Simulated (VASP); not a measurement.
# Ir2Ru (P6_3/mmc) in VASP: relaxation of cell and atoms with PBE

Aim: the relaxation of cell and atoms of Ir2Ru with PBE.

All numbers are computed with VASP 6.6.1; they aren't measurements. Logs are shortened: lines on timing, memory, paths and dates and some standing lists are left out, and cuts for length are marked.

**1. The cell of the first run**

Symmetry: P6_3/mmc, No. 194, hexagonal system. Conventional cell: a = 2.765 Å, b = 2.765 Å, c = 12.982 Å, α = 90.00°, β = 90.00°, γ = 120.00°. Ru (site symmetry -6m2) has 6 Ir at 2.66 Å and 6 Ru at 2.77 Å within 3.5 Å. Within 3.5 Å of Ir (site symmetry 3m) lie 3 Ru at 2.66 Å and 9 Ir at 2.74 to 2.77 Å.

**2. Relaxation of cell and atoms, PBE**

File INCAR:

```
SYSTEM = Ir2Ru
ALGO = Fast
EDIFF = 1E-6
EDIFFG = -0.01
ENCUT = 600
GGA = PE
IBRION = 2
ISIF = 3
ISMEAR = 0
LASPH = .True.
LCHARG = .False.
LREAL = .False.
LWAVE = .False.
NELM = 60
NSW = 100
PREC = Accurate
SIGMA = 0.1
```

File KPOINTS:

```
k-points
0
Gamma
  18 18 4
  0 0 0
```

File POSCAR:

```
Ir2Ru
1.0
    2.7650778297      0.0000000000      0.0000000000
   -1.3825389149      2.3946276440      0.0000000000
    0.0000000000      0.0000000000     12.9820938032
Ru Ir
2 4
Direct
    0.3333333333      0.6666666667      0.2500000000
    0.6666666667      0.3333333333      0.7500000000
    0.3333333333      0.6666666667      0.9141501040
    0.3333333333      0.6666666667      0.5858498960
    0.6666666667      0.3333333333      0.0858498960
    0.6666666667      0.3333333333      0.4141501040
```

Potentials or basis: VASP PAW PBE potentials, release 64 (Ru_pv, Ir).

Started as:

```console
cat potpaw_PBE.64/Ru_pv/POTCAR potpaw_PBE.64/Ir/POTCAR > POTCAR
mpirun -np 1 vasp_std > vasp.out
```

OUTCAR:

```text
SYSTEM = Ir2Ru
   EDIFF = 1E-6
   EDIFFG = -0.01
   ENCUT = 600
   GGA = PE
   IBRION = 2
   ISIF = 3
   ISMEAR = 0
   LASPH = .True.
   LREAL = .False.
   NELM = 60
   NSW = 100
   PREC = Accurate

 ion  position               nearest neighbor table
   1  0.333  0.667  0.250-   5 2.66   6 2.66   5 2.66   6 2.66   5 2.66   6 2.66
   2  0.667  0.333  0.750-   3 2.66   4 2.66   3 2.66   4 2.66   3 2.66   4 2.66
   3  0.333  0.667  0.914-   2 2.66   2 2.66   2 2.66   5 2.74   5 2.74   5 2.74
   4  0.333  0.667  0.586-   2 2.66   2 2.66   2 2.66   6 2.74   6 2.74   6 2.74
   5  0.667  0.333  0.086-   1 2.66   1 2.66   1 2.66   3 2.74   3 2.74   3 2.74
   6  0.667  0.333  0.414-   1 2.66   1 2.66   1 2.66   4 2.74   4 2.74   4 2.74

  LATTYP: Found a hexagonal cell.
 ALAT       =     2.7650778297
 C/A-ratio  =     4.6950193097

  Lattice vectors:

 A1 = (   2.7650778297,   0.0000000000,   0.0000000000)
 A2 = (  -1.3825389149,   2.3946276440,   0.0000000000)
 A3 = (   0.0000000000,   0.0000000000,  12.9820938032)

Analysis of symmetry for initial positions (statically):
=====================================================================
 Subroutine PRICEL returns:
 Original cell was already a primitive cell.

 Routine SETGRP: Setting up the symmetry group for a
 hexagonal supercell.

 Subroutine GETGRP returns: Found 24 space group operations
 (whereof 12 operations were pure point group operations)
 out of a pool of 24 trial point group operations.

The static configuration has the point symmetry D_3d.
 The point group associated with its full space group is D_6h.

Analysis of symmetry for dynamics (positions and initial velocities):
=====================================================================
 Subroutine PRICEL returns:
 Original cell was already a primitive cell.

 Routine SETGRP: Setting up the symmetry group for a
 hexagonal supercell.

 Subroutine GETGRP returns: Found 24 space group operations
 (whereof 12 operations were pure point group operations)
 out of a pool of 24 trial point group operations.

The dynamic configuration has the point symmetry D_3d.
 The point group associated with its full space group is D_6h.

 Subroutine INISYM returns: Found 24 space group operations
 (whereof 12 operations are pure point group operations),
 and found     1 'primitive' translations

----------------------------------------------------------------------------------------

                                     Primitive cell

  volume of cell :      85.9588

  direct lattice vectors                    reciprocal lattice vectors
     2.765077830  0.000000000  0.000000000     0.361653473  0.208800730  0.000000000
    -1.382538915  2.394627644  0.000000000     0.000000000  0.417601460  0.000000000
     0.000000000  0.000000000 12.982093803     0.000000000  0.000000000  0.077029177

  length of vectors
     2.765077830  2.765077830 12.982093803     0.417601460  0.417601460  0.077029177

  position of ions in fractional coordinates (direct lattice)
     0.333333333  0.666666667  0.250000000
     0.666666667  0.333333333  0.750000000
     0.333333333  0.666666667  0.914150104
     0.333333333  0.666666667  0.585849896
     0.666666667  0.333333333  0.085849896
     0.666666667  0.333333333  0.414150104

  ion indices of the primitive-cell ions
   primitive index   ion index
                 1           1
                 2           2
                 3           3
                 4           4
                 5           5
                 6           6

----------------------------------------------------------------------------------------

 KPOINTS: k-points

Automatic generation of k-mesh.
 Grid dimensions read from file:
 generate k-points for:   18   18    4

 Generating k-lattice:

  Cartesian coordinates                     Fractional coordinates (reciprocal lattice)
     0.020091860  0.011600041  0.000000000     0.055555556  0.000000000  0.000000000
     0.000000000  0.023200081  0.000000000     0.000000000  0.055555556  0.000000000
     0.000000000  0.000000000  0.019257294     0.000000000  0.000000000  0.250000000

  Length of vectors
     0.023200081  0.023200081  0.019257294

  Shift w.r.t. Gamma in fractional coordinates (k-lattice)
     0.000000000  0.000000000  0.000000000

 Subroutine IBZKPT returns following result:
 ===========================================

 Found    111 irreducible k-points:

 Following reciprocal coordinates:
            Coordinates               Weight
  0.000000  0.000000  0.000000      1.000000
  0.055556 -0.000000  0.000000      6.000000
  0.111111 -0.000000  0.000000      6.000000
  0.166667 -0.000000  0.000000      6.000000
  0.222222  0.000000  0.000000      6.000000
  0.277778  0.000000  0.000000      6.000000
[... 16 lines left out ...]
  0.333333  0.111111  0.000000     12.000000
  0.388889  0.111111  0.000000     12.000000
 [... further k-points ...]
   k-points           NKPTS =    111   k-points in BZ     NKDIM =    111   number of bands    NBANDS=     38
   number of dos      NEDOS =    301   number of ions     NIONS =      6
   total plane-waves  NPLWV =  62208
   dimension x,y,z NGX =    24 NGY =   24 NGZ =  108
   dimension x,y,z NGXF=    48 NGYF=   48 NGZF=  216
   ions per type =               2   4
   NGX,Y,Z   is equivalent  to a cutoff of  14.43, 14.43, 13.83 a.u.
   NGXF,Y,Z  is equivalent  to a cutoff of  28.86, 28.86, 27.66 a.u.
 SYSTEM =  Ir2Ru
   PREC   = accura    normal or accurate (medium, high low for compatibility)
   ISTART =      0    job   : 0-new  1-cont  2-samecut
   ICHARG =      2    charge: 1-file 2-atom 10-const
   ISPIN  =      1    spin polarized calculation?
   LNONCOLLINEAR =      F non collinear calculations
   LSORBIT =      F    spin-orbit coupling
   LASPH  =      T    aspherical Exc in radial PAW
   ENCUT  =  600.0 eV  44.10 Ry    6.64 a.u.   5.52  5.52 25.93*2*pi/ulx,y,z
   NELM   =     60;   NELMIN=  2; NELMDL= -5     # of ELM steps
   EDIFF  = 0.1E-05   stopping-criterion for ELM
   LREAL  =      F    real-space projection
   EDIFFG = -.1E-01   stopping-criterion for IOM
   NSW    =    100    number of steps for IOM
   IBRION =      2    ionic relax: 0-MD 1-quasi-New 2-CG
   NFREE  =      1    steps in history (QN), initial steepest desc. (CG)
   ISIF   =      3    stress and relaxation
   ISYM   =      2    0-nonsym 1-usesym 2-fastsym
   POTIM  = 0.5000    time-step for ionic-motion
   TEBEG  =    0.0;   TEEND  =   0.0 temperature during run
   PSTRESS=    0.0 pullay stress
   NELECT =      64.0000    total number of electrons
   NUPDOWN=      -1.0000    fix difference up-down
   EMIN   =  10.00;   EMAX   =-10.00  energy-range for DOS
   EFERMI =   0.00;   METHOD = LEGACY
   ISMEAR =     0;   SIGMA  =   0.10  broadening in eV -4-tet -1-fermi 0-gaus
   EFERMI_NEDOS =   21; number of points for ismear=-14 and -15
   IALGO  =     68    algorithm
   IMIX   =      4    mixing-type and parameters
     AMIX     =   0.40;   BMIX     =  1.00
     AMIX_MAG =   1.60;   BMIX_MAG =  1.00
  volume/ion in A,a.u.               =      14.33        96.68
  Fermi-wavevector in a.u.,A,eV,Ry     =   1.483787  2.803950 29.954897  2.201623
  Thomas-Fermi vector in A             =   2.597405
   LORBIT       =      0    0 simple, 1 ext, 2 COOP (PROOUT), +10 PAW based schemes
   GGA     = PE    functional components
   LHFCALC =     F    Hartree Fock is set to
   AEXX    =    0.0000 exact exchange contribution
   IVDW    =     0    specifies the selected vdW correction
   LEPSILON=     F    determine dielectric tensor
   LRPA    =     F    only Hartree local field effects (RPA)
 conjugate gradient relaxation of ions
 non-spin polarized calculation
 RMM-DIIS sequential band-by-band and
 Gauss-broadening in eV      SIGMA  =   0.10
  energy-cutoff  :      600.00
  volume of cell :       85.96
 maximum number of plane-waves:      2931
 NGX is ok and might be reduce to    24

--------------------------------------- Ionic step        1  -------------------------------------------

 number of electron      64.0000000 magnetization

 Free energy of the ion-electron system (eV)
  ---------------------------------------------------
  ext. energy  EPLUGINS =         0.00000000
  ---------------------------------------------------
  free energy    TOTEN  =       -53.90720762 eV

  energy without entropy =      -53.87899768  energy(sigma->0) =      -53.89310265

------------------------ aborting loop because EDIFF is reached ----------------------------------------

  FORCE on cell =-STRESS in cart. coord.  units (eV):
  Direction    XX          YY          ZZ          XY          YZ          ZX
  --------------------------------------------------------------------------------------
  -------------------------------------------------------------------------------------
  Total       -1.7110578     -1.7110578      2.7144907      0.0000000      0.0000000      0.0000000
  in kB      -31.8922506    -31.8922506     50.5951454      0.0000000      0.0000000      0.0000000
  external PRESSURE =      -4.3964520 kB  Pullay stress =       0.0000000 kB
[... 185 lines left out ...]
  energy  without entropy=      -53.9102745846  energy(sigma->0) =      -53.92509802

--------------------------------------- Ionic step        6  -------------------------------------------

 number of electron      64.0000003 magnetization

 Free energy of the ion-electron system (eV)
  ---------------------------------------------------
  ext. energy  EPLUGINS =         0.00000000
  ---------------------------------------------------
  free energy    TOTEN  =       -53.93999852 eV

  energy without entropy =      -53.91033784  energy(sigma->0) =      -53.92516818

 E-fermi :  10.9195     XC(G=0): -13.8881

 val. band max:       10.9137072867   @ k =   0.3333   0.2778   0.5000
 cond. band min:      10.9199150003   @ k =   0.2222   0.1667   0.0000
 fundamental gap:      0.0062077136
 Fermi energy:        10.9194615654

 k-point     1 :       0.0000    0.0000    0.0000
  band No.  band energies     occupation
      1     -32.4730      2.00000
      2     -32.4728      2.00000
      3     -32.0018      2.00000
      4     -32.0018      2.00000
      5     -32.0018      2.00000
      6     -32.0018      2.00000
[... 973 lines left out ...]
     37      13.3593      0.00000
     38      13.5226      0.00000

 [... further k-points ...]

------------------------ aborting loop because EDIFF is reached ----------------------------------------

  FORCE on cell =-STRESS in cart. coord.  units (eV):
  Direction    XX          YY          ZZ          XY          YZ          ZX
  --------------------------------------------------------------------------------------
  -------------------------------------------------------------------------------------
  Total        0.0100980      0.0100980      0.0039891     -0.0000000      0.0000000      0.0000000
  in kB        0.1886741      0.1886741      0.0745330     -0.0000000      0.0000000      0.0000000
  external PRESSURE =       0.1506271 kB  Pullay stress =       0.0000000 kB
[... 21 lines left out ...]
  FREE ENERGIE OF THE ION-ELECTRON SYSTEM (eV)
  ---------------------------------------------------
  free  energy   TOTEN  =       -53.9399985208 eV

  energy  without entropy=      -53.9103378428  energy(sigma->0) =      -53.92516818

 reached required accuracy - stopping structural energy minimisation
```

It took 74 min on 1 thread of Intel Xeon 8259CL, shared host; peak memory 0.53 GiB.

What came out:

```
Free energy                           : -53.9400 eV
Relaxed volume                        : 14.29 Å³/atom
Relaxed cell                          : a = 2.743 Å, b = 2.743 Å, c = 13.164 Å, α = 90.00°, β = 90.00°, γ = 120.00°
Space group after relaxing (to 0.1 Å) : P6_3/mmc (No. 194)
Energy gained by relaxing             : 5.5 meV/atom
Ionic steps                           : 6
Pressure after relaxing               : 0.0 GPa
Largest force after relaxing          : 0.004 eV/Å
```

Forces in eV/Å, atoms in the order of the input:
```
Ru   0.000  0.000  0.000
Ru   0.000  0.000  0.000
Ir   0.000  0.000  0.004
Ir   0.000  0.000 -0.004
Ir   0.000  0.000 -0.004
Ir   0.000  0.000  0.004
```

The path:
| step | energy change (eV) | largest force (eV/Å) | pressure (GPa) | volume (Å³) |
| --- | --- | --- | --- | --- |
| 1 | 0.0000 | 0.0063 | -0.44 | 85.96 |
| 2 | -0.0191 | 0.0625 | 1.21 | 85.43 |
| 3 | -0.0325 | 0.0384 | 0.41 | 85.65 |
| 4 | -0.0316 | 0.0066 | -1.20 | 86.06 |
| 5 | -0.0327 | 0.0300 | -0.08 | 85.77 |
| 6 | -0.0328 | 0.0043 | 0.02 | 85.75 |

Final structure:
```
Ru Ir
1.0
     2.74262    0.00000    0.00000
    -1.37131    2.37518    0.00000
     0.00000    0.00000   13.16354
Ru Ir
2 4
Direct
  0.33333 0.66667 0.25000
  0.66667 0.33333 0.75000
  0.33333 0.66667 0.91402
  0.33333 0.66667 0.58598
  0.66667 0.33333 0.08598
  0.66667 0.33333 0.41402
```

Caveat: the highest band is partly filled, so the run has too few bands; spin-orbit coupling is left out, which moves the levels of the heavy elements.
